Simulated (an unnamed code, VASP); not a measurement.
# One calculation of TiC, two programs

```
Ti C
1.0
     0.00000    2.16400    2.16400
     2.16400    0.00000    2.16400
     2.16400    2.16400    0.00000
Ti C
1 1
Direct
  0.00000 0.00000 0.93465
  0.50000 0.50000 0.50000
```

Alike in both runs: task single point; functional PBE; k mesh 18 × 18 × 18; occupations gaussian, width 0.15 eV; no spin polarisation.

```csv
,VASP,unnamed code
version,VASP 6.6.1,unnamed code
potentials or method,"VASP PAW PBE potentials, release 64 (Ti_sv, C)","scalar-relativistic, plane waves, PAW"
plane-wave cutoff (eV),520,420
valence electrons in the cell,16,16
```

```tsv
	VASP	unnamed code	unnamed code less VASP
gap on the k mesh at the Fermi level (eV)	none	none	-
pressure (GPa)	5.8	5.6	-0.20
traceless stress, the component that is largest in VASP (GPa)	-4.25	-4.21	+0.041
rms of the force components (eV/Å)	1.001	0.996	-0.0052
```

Atom by atom the forces differ by 0.005 eV/Å (rms over components). A gap of «none» marks a metal or a gap that the smearing closes.

How long it took:

|  | VASP | unnamed code |
| --- | --- | --- |
| wall time | not given | 9.1 s |
| run on | 1 core | 1 thread |
| processor | Intel Xeon 8259CL | Intel Xeon 6975P-C (Granite Rapids) |
| launch command | `mpirun -np 1 vasp_std > vasp.out` | `dft run input.yaml --threads 1 --pin off --max-ram 2560MiB --backend cpu --events-out ev --progress --plain --runs-dir out` |

Each time is that of a single run on a host shared with other jobs, which can slow it. A run may also have computed things that aren't shown. The unnamed code was a development build. These times show the scale of the cost.
